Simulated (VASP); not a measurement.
# PtSe2 in VASP: notebook

The runs below take PtSe2 through single point, relaxation of the atoms, with PBE+D3(BJ).

Program: VASP 6.6.1. These are calculated values, not measurements. Logs are shortened: lines on timing, memory, paths and dates and some standing lists are left out, and cuts for length are marked.

## 1. The cell of the first run

The cell holds a slab with vacuum, 3 atoms: a = 3.707 Å, b = 3.707 Å, c = 22.649 Å, α = 90.00°, β = 90.00°, γ = 120.00°.

## 2. Single point, PBE+D3(BJ)

INCAR

```
SYSTEM = PtSe2
PREC = Accurate
ENCUT = 520
EDIFF = 1E-6
ISMEAR = 0
SIGMA = 0.05
LREAL = .False.
LASPH = .True.
NELM = 80
ALGO = Normal
ISIF = 2
LWAVE = .False.
LCHARG = .False.
LDIPOL = .True.
IDIPOL = 3
DIPOL = 0.5 0.5 0.500
GGA = PE
IVDW = 12
NBANDS = 18
```

KPOINTS

```
Automatic mesh
0
Gamma
  27 27 1
  0 0 0
```

POSCAR

```
PtSe2
1.0
    3.7071910316      0.0000000000      0.0000000000
   -1.8535955158      3.2105216101      0.0000000000
    0.0000000000      0.0000000000     22.6488608597
Se Pt
2 1
Direct
    0.6666666667      0.3333333333      0.4415233094
    0.3333333333      0.6666666667      0.5584766906
    0.0000000000      0.0000000000      0.4999999204
```

Potentials or basis: VASP PAW PBE potentials, release 64 (Se, Pt).

Started as:

```console
$ cat potpaw_PBE.64/Se/POTCAR potpaw_PBE.64/Pt/POTCAR > POTCAR
$ mpirun -np 1 vasp_std > vasp.out
```

OUTCAR:

```text
SYSTEM = PtSe2
   PREC = Accurate
   ENCUT = 520
   EDIFF = 1E-6
   ISMEAR = 0
   LREAL = .False.
   LASPH = .True.
   NELM = 80
   ISIF = 2
   GGA = PE
   IVDW = 12
 IVDW          = 12

 ion  position               nearest neighbor table
   1  0.667  0.333  0.442-   3 2.52   3 2.52   3 2.52
   2  0.333  0.667  0.558-   3 2.52   3 2.52   3 2.52
   3  0.000  0.000  0.500-   1 2.52   1 2.52   1 2.52   2 2.52   2 2.52   2 2.52

  LATTYP: Found a hexagonal cell.
 ALAT       =     3.7071910316
 C/A-ratio  =     6.1094399147

  Lattice vectors:

 A1 = (   3.7071910316,   0.0000000000,   0.0000000000)
 A2 = (  -1.8535955158,   3.2105216101,   0.0000000000)
 A3 = (   0.0000000000,   0.0000000000,  22.6488608597)

Analysis of symmetry for initial positions (statically):
=====================================================================
 Subroutine PRICEL returns:
 Original cell was already a primitive cell.

 Routine SETGRP: Setting up the symmetry group for a
 hexagonal supercell.

 Subroutine GETGRP returns: Found 12 space group operations
 (whereof 12 operations were pure point group operations)
 out of a pool of 24 trial point group operations.

The static configuration has the point symmetry D_3d.

Analysis of symmetry for dynamics (positions and initial velocities):
=====================================================================
 Subroutine PRICEL returns:
 Original cell was already a primitive cell.

 Routine SETGRP: Setting up the symmetry group for a
 hexagonal supercell.

 Subroutine GETGRP returns: Found 12 space group operations
 (whereof 12 operations were pure point group operations)
 out of a pool of 24 trial point group operations.

The dynamic configuration has the point symmetry D_3d.

 Subroutine INISYM returns: Found 12 space group operations
 (whereof 12 operations are pure point group operations),
 and found     1 'primitive' translations

----------------------------------------------------------------------------------------

                                     Primitive cell

  volume of cell :     269.5671

  direct lattice vectors                    reciprocal lattice vectors
     3.707191032  0.000000000  0.000000000     0.269746013  0.155737933  0.000000000
    -1.853595516  3.210521610  0.000000000     0.000000000  0.311475866  0.000000000
     0.000000000  0.000000000 22.648860860     0.000000000  0.000000000  0.044152331

  length of vectors
     3.707191032  3.707191032 22.648860860     0.311475866  0.311475866  0.044152331

  position of ions in fractional coordinates (direct lattice)
     0.666666667  0.333333333  0.441523309
     0.333333333  0.666666667  0.558476691
     0.000000000  0.000000000  0.499999920

  ion indices of the primitive-cell ions
   primitive index   ion index
                 1           1
                 2           2
                 3           3

----------------------------------------------------------------------------------------

 KPOINTS: Automatic mesh

Automatic generation of k-mesh.
 Grid dimensions read from file:
 generate k-points for:   27   27    1

 Generating k-lattice:

  Cartesian coordinates                     Fractional coordinates (reciprocal lattice)
     0.009990593  0.005768072  0.000000000     0.037037037  0.000000000  0.000000000
     0.000000000  0.011536143  0.000000000     0.000000000  0.037037037  0.000000000
     0.000000000  0.000000000  0.044152331     0.000000000  0.000000000  1.000000000

  Length of vectors
     0.011536143  0.011536143  0.044152331

  Shift w.r.t. Gamma in fractional coordinates (k-lattice)
     0.000000000  0.000000000  0.000000000

 Subroutine IBZKPT returns following result:
 ===========================================

 Found     75 irreducible k-points:

 Following reciprocal coordinates:
            Coordinates               Weight
  0.000000  0.000000  0.000000      1.000000
  0.037037 -0.000000  0.000000      6.000000
  0.074074 -0.000000  0.000000      6.000000
  0.111111  0.000000  0.000000      6.000000
  0.148148  0.000000  0.000000      6.000000
  0.185185  0.000000  0.000000      6.000000
[... 16 lines left out ...]
  0.333333  0.037037  0.000000     12.000000
  0.370370  0.037037  0.000000     12.000000
 [... further k-points ...]
   k-points           NKPTS =     75   k-points in BZ     NKDIM =     75   number of bands    NBANDS=     18
   number of dos      NEDOS =    301   number of ions     NIONS =      3
   total plane-waves  NPLWV = 131712
   dimension x,y,z NGX =    28 NGY =   28 NGZ =  168
   dimension x,y,z NGXF=    56 NGYF=   56 NGZF=  336
   ions per type =               2   1
   NGX,Y,Z   is equivalent  to a cutoff of  12.56, 12.56, 12.33 a.u.
   NGXF,Y,Z  is equivalent  to a cutoff of  25.11, 25.11, 24.66 a.u.
 SYSTEM =  PtSe2
   PREC   = accura    normal or accurate (medium, high low for compatibility)
   ISTART =      0    job   : 0-new  1-cont  2-samecut
   ICHARG =      2    charge: 1-file 2-atom 10-const
   ISPIN  =      1    spin polarized calculation?
   LNONCOLLINEAR =      F non collinear calculations
   LSORBIT =      F    spin-orbit coupling
   LASPH  =      T    aspherical Exc in radial PAW
   ENCUT  =  520.0 eV  38.22 Ry    6.18 a.u.   6.89  6.89 42.11*2*pi/ulx,y,z
   NELM   =     80;   NELMIN=  2; NELMDL= -5     # of ELM steps
   EDIFF  = 0.1E-05   stopping-criterion for ELM
   LREAL  =      F    real-space projection
   EDIFFG = 0.1E-04   stopping-criterion for IOM
   NSW    =      0    number of steps for IOM
   IBRION =     -1    ionic relax: 0-MD 1-quasi-New 2-CG
   NFREE  =      0    steps in history (QN), initial steepest desc. (CG)
   ISIF   =      2    stress and relaxation
   ISYM   =      2    0-nonsym 1-usesym 2-fastsym
   POTIM  = 0.5000    time-step for ionic-motion
   TEBEG  =    0.0;   TEEND  =   0.0 temperature during run
   PSTRESS=    0.0 pullay stress
   NELECT =      22.0000    total number of electrons
   NUPDOWN=      -1.0000    fix difference up-down
   EMIN   =  10.00;   EMAX   =-10.00  energy-range for DOS
   EFERMI =   0.00;   METHOD = LEGACY
   ISMEAR =     0;   SIGMA  =   0.05  broadening in eV -4-tet -1-fermi 0-gaus
   EFERMI_NEDOS =   21; number of points for ismear=-14 and -15
   IALGO  =     38    algorithm
   IMIX   =      4    mixing-type and parameters
     AMIX     =   0.40;   BMIX     =  1.00
     AMIX_MAG =   1.60;   BMIX_MAG =  1.00
  volume/ion in A,a.u.               =      89.86       606.38
  Fermi-wavevector in a.u.,A,eV,Ry     =   0.710112  1.341917  6.860858  0.504259
  Thomas-Fermi vector in A             =   1.796873
   LORBIT       =      0    0 simple, 1 ext, 2 COOP (PROOUT), +10 PAW based schemes
   GGA     = PE    functional components
   LHFCALC =     F    Hartree Fock is set to
   AEXX    =    0.0000 exact exchange contribution
   IVDW    =    12    specifies the selected vdW correction
   LEPSILON=     F    determine dielectric tensor
   LRPA    =     F    only Hartree local field effects (RPA)
 non-spin polarized calculation
 Gauss-broadening in eV      SIGMA  =   0.05
  energy-cutoff  :      520.00
  volume of cell :      269.57
 maximum number of plane-waves:      7298
 NGX is ok and might be reduce to    28

 number of electron      21.9999999 magnetization

 dipolmoment           0.000000      0.000000      0.000013 electrons x Angstroem

 Free energy of the ion-electron system (eV)
  ---------------------------------------------------
  ext. energy  EPLUGINS =         0.00000000
  ---------------------------------------------------
  free energy    TOTEN  =       -14.28765406 eV

  energy without entropy =      -14.28765406  energy(sigma->0) =      -14.28765406

 E-fermi :  -2.8897     XC(G=0):  -2.9943

 val. band max:       -3.1464852194   @ k =   0.0741  -0.0000   0.0000
 cond. band min:      -1.7981801574   @ k =   0.2222  -0.0000   0.0000
 fundamental gap:      1.3483050620
 Fermi energy:        -2.8896618828

 k-point     1 :       0.0000    0.0000    0.0000
  band No.  band energies     occupation
      1     -17.1945      2.00000
      2     -15.4299      2.00000
      3      -8.3009      2.00000
      4      -8.2434      2.00000
      5      -8.2434      2.00000
      6      -6.0299      2.00000
[... 10 lines left out ...]
     17       2.5450      0.00000
     18       3.3022      0.00000

 k-point     2 :       0.0370   -0.0000    0.0000
  band No.  band energies     occupation
      1     -17.1796      2.00000
      2     -15.4306      2.00000
      3      -8.2859      2.00000
      4      -8.2471      2.00000
      5      -8.2344      2.00000
      6      -6.0495      2.00000
[... 10 lines left out ...]
     17       2.5710      0.00000
     18       3.3309      0.00000

 k-point     3 :       0.0741   -0.0000    0.0000
  band No.  band energies     occupation
      1     -17.1351      2.00000
      2     -15.4325      2.00000
      3      -8.2605      2.00000
      4      -8.2375      2.00000
      5      -8.2078      2.00000
      6      -6.1113      2.00000
[... 10 lines left out ...]
     17       2.8102      0.00000
     18       3.4136      0.00000

 k-point     4 :       0.1111    0.0000    0.0000
  band No.  band energies     occupation
      1     -17.0622      2.00000
      2     -15.4359      2.00000
      3      -8.2720      2.00000
      4      -8.1656      2.00000
      5      -8.1650      2.00000
      6      -6.2251      2.00000
[... 375 lines left out ...]
      4      -7.8984      2.00000
      5      -7.7348      2.00000
      6      -7.1026      2.00000
[... 10 lines left out ...]
     17       4.0296      0.00000
     18       4.3221      0.00000

 k-point    23 :       0.3333    0.0370    0.0000
  band No.  band energies     occupation
      1     -16.1171      2.00000
      2     -15.4913      2.00000
      3      -8.6585      2.00000
      4      -7.8702      2.00000
      5      -7.6841      2.00000
      6      -6.9788      2.00000
[... 10 lines left out ...]
     17       4.0719      0.00000
     18       4.5681      0.00000

 k-point    24 :       0.3704    0.0370    0.0000
  band No.  band energies     occupation
      1     -15.9695      2.00000
      2     -15.5036      2.00000
      3      -8.8960      2.00000
      4      -7.8471      2.00000
      5      -7.5747      2.00000
      6      -6.8697      2.00000
[... 10 lines left out ...]
     17       4.2391      0.00000
     18       4.9326      0.00000

 [... further k-points ...]

------------------------ aborting loop because EDIFF is reached ----------------------------------------

 vacuum level on the upper side and lower side of the slab       (xc-potential included)        -0.007        -0.007

 Edisp (eV)   -0.89625

 E8    (eV) :    -0.4115

  FORCE on cell =-STRESS in cart. coord.  units (eV):
  Direction    XX          YY          ZZ          XY          YZ          ZX
  --------------------------------------------------------------------------------------
  -------------------------------------------------------------------------------------
  Total      -0.02821    -0.02821    -0.01960     0.00000     0.00000     0.00000
  in kB      -0.16766    -0.16766    -0.11647     0.00000     0.00000     0.00000
  external pressure =       -0.15 kB  Pullay stress =        0.00 kB

 VOLUME and BASIS-vectors are now :
 -----------------------------------------------------------------------------
  energy-cutoff  :      520.00
  volume of cell :      269.57
      direct lattice vectors                 reciprocal lattice vectors
     3.707191032  0.000000000  0.000000000     0.269746013  0.155737933  0.000000000
    -1.853595516  3.210521610  0.000000000     0.000000000  0.311475866  0.000000000
     0.000000000  0.000000000 22.648860860     0.000000000  0.000000000  0.044152331

 POSITION                                       TOTAL-FORCE (eV/Angst)
 -----------------------------------------------------------------------------------
      1.85360      1.07017     10.00000        -0.000000      0.000000      0.001006
     -0.00000      2.14035     12.64886         0.000000     -0.000000     -0.001006
      0.00000      0.00000     11.32443         0.000000      0.000000      0.000000
 -----------------------------------------------------------------------------------
    total drift:                               -0.000000      0.000000      0.001583

  FREE ENERGIE OF THE ION-ELECTRON SYSTEM (eV)
  ---------------------------------------------------
  free  energy   TOTEN  =       -15.1839066838 eV

  energy  without entropy=      -15.1839066838  energy(sigma->0) =      -15.18390668

 vacuum level on the upper side and lower side of the slab         2.495         2.495
```

Wall time 7.5 min (1 thread of Intel Xeon 8481C, shared host); peak memory 0.63 GiB.

What came out:

```yaml
Free_energy: -15.1839 eV
Band_gap_on_the_k_mesh: 1.35 eV (least direct gap 1.58 eV)
Dispersion_energy_per_atom: -0.299 eV
```

Caveat: spin-orbit coupling is left out, which moves the levels of the heavy elements.

## 3. Relaxation of the atoms, PBE+D3(BJ)

INCAR

```
ALGO = Normal
DIPOL = 0.5 0.5 0.500
EDIFF = 1E-6
EDIFFG = -0.04
ENCUT = 520
GGA = PE
IBRION = 2
IDIPOL = 3
ISIF = 2
ISMEAR = 0
IVDW = 12
LASPH = T
LCHARG = F
LDIPOL = T
LREAL = F
LWAVE = F
NELM = 80
NSW = 60
PREC = Accurate
SIGMA = 0.05
```

KPOINTS

```
k-points
0
Gamma
  9 9 1
```

POSCAR is that of step 2.

Potentials or basis: VASP PAW PBE potentials, release 64 (Se, Pt).

Started as:

```console
$ cat potpaw_PBE.64/Se/POTCAR potpaw_PBE.64/Pt/POTCAR > POTCAR
$ mpirun -np 1 vasp_std > vasp.out
```

OUTCAR:

```text
EDIFF = 1E-6
   EDIFFG = -0.04
   ENCUT = 520
   GGA = PE
   IBRION = 2
   ISIF = 2
   ISMEAR = 0
   IVDW = 12
   LASPH = T
   LREAL = F
   NELM = 80
   NSW = 60
   PREC = Accurate
 IVDW          = 12

 ion  position               nearest neighbor table
   1  0.667  0.333  0.442-   3 2.52   3 2.52   3 2.52
   2  0.333  0.667  0.558-   3 2.52   3 2.52   3 2.52
   3  0.000  0.000  0.500-   1 2.52   1 2.52   1 2.52   2 2.52   2 2.52   2 2.52

  LATTYP: Found a hexagonal cell.
 ALAT       =     3.7071910316
 C/A-ratio  =     6.1094399147

  Lattice vectors:

 A1 = (   3.7071910316,   0.0000000000,   0.0000000000)
 A2 = (  -1.8535955158,   3.2105216101,   0.0000000000)
 A3 = (   0.0000000000,   0.0000000000,  22.6488608597)

Analysis of symmetry for initial positions (statically):
=====================================================================
 Subroutine PRICEL returns:
 Original cell was already a primitive cell.

 Routine SETGRP: Setting up the symmetry group for a
 hexagonal supercell.

 Subroutine GETGRP returns: Found 12 space group operations
[... 179 lines left out ...]
     13      -0.1909      0.00000
     14       1.3564      0.00000
[... 185 lines left out ...]
      2     -15.5297      2.00000
      3      -8.4328      2.00000
      4      -8.0572      2.00000
      5      -8.0571      2.00000
      6      -6.6255      2.00000
      7      -6.6255      2.00000
      8      -5.6872      2.00000
      9      -5.4559      2.00000
     10      -4.1352      2.00000
     11      -4.1351      2.00000
     12      -1.3824      0.00000
     13      -1.3824      0.00000
     14       2.8870      0.00000
     15       4.9527      0.00000

------------------------ aborting loop because EDIFF is reached ----------------------------------------

 vacuum level on the upper side and lower side of the slab       (xc-potential included)        -0.007        -0.007

 Edisp (eV)   -0.89625

 E8    (eV) :    -0.4115

  FORCE on cell =-STRESS in cart. coord.  units (eV):
  Direction    XX          YY          ZZ          XY          YZ          ZX
  --------------------------------------------------------------------------------------
  -------------------------------------------------------------------------------------
  Total      -0.02756    -0.02756    -0.01967     0.00000     0.00000    -0.00000
  in kB      -0.16382    -0.16382    -0.11692     0.00000     0.00000    -0.00000
  external pressure =       -0.15 kB  Pullay stress =        0.00 kB

 VOLUME and BASIS-vectors are now :
 -----------------------------------------------------------------------------
  energy-cutoff  :      520.00
  volume of cell :      269.57
      direct lattice vectors                 reciprocal lattice vectors
     3.707191032  0.000000000  0.000000000     0.269746013  0.155737933  0.000000000
    -1.853595516  3.210521610  0.000000000     0.000000000  0.311475866  0.000000000
     0.000000000  0.000000000 22.648860860     0.000000000  0.000000000  0.044152331

 POSITION                                       TOTAL-FORCE (eV/Angst)
 -----------------------------------------------------------------------------------
      1.85360      1.07017     10.00000        -0.000000      0.000000      0.000649
     -0.00000      2.14035     12.64886         0.000000     -0.000000     -0.000649
      0.00000      0.00000     11.32443         0.000000      0.000000      0.000000
 -----------------------------------------------------------------------------------
    total drift:                               -0.000000      0.000000      0.001584

  FREE ENERGIE OF THE ION-ELECTRON SYSTEM (eV)
  ---------------------------------------------------
  free  energy   TOTEN  =       -15.1834965344 eV

  energy  without entropy=      -15.1834965344  energy(sigma->0) =      -15.18349653

 reached required accuracy - stopping structural energy minimisation

 vacuum level on the upper side and lower side of the slab         2.489         2.489
```

Wall time 86 s (1 thread of Intel Xeon 8481C, shared host); peak memory 0.39 GiB.

What came out:

```yaml
Free_energy: -15.1835 eV
Band_gap_on_the_k_mesh: 1.35 eV (least direct gap 1.58 eV)
Dispersion_energy_per_atom: -0.299 eV
```

Final structure:
```
Se Pt
1.0
     3.70719    0.00000    0.00000
    -1.85360    3.21052    0.00000
     0.00000    0.00000   22.64886
Se Pt
2 1
Direct
  0.66667 0.33333 0.44152
  0.33333 0.66667 0.55848
  0.00000 0.00000 0.50000
```

Levels at points of the mesh, in eV from the valence-band top:
```csv
k point,band 9,band 10,band 11,band 12,band 13,band 14
"(0.00, 0.00, 0.00)",-0.68,0.00,0.00,2.96,2.96,4.51
```

Caveat: spin-orbit coupling is left out, which moves the levels of the heavy elements.
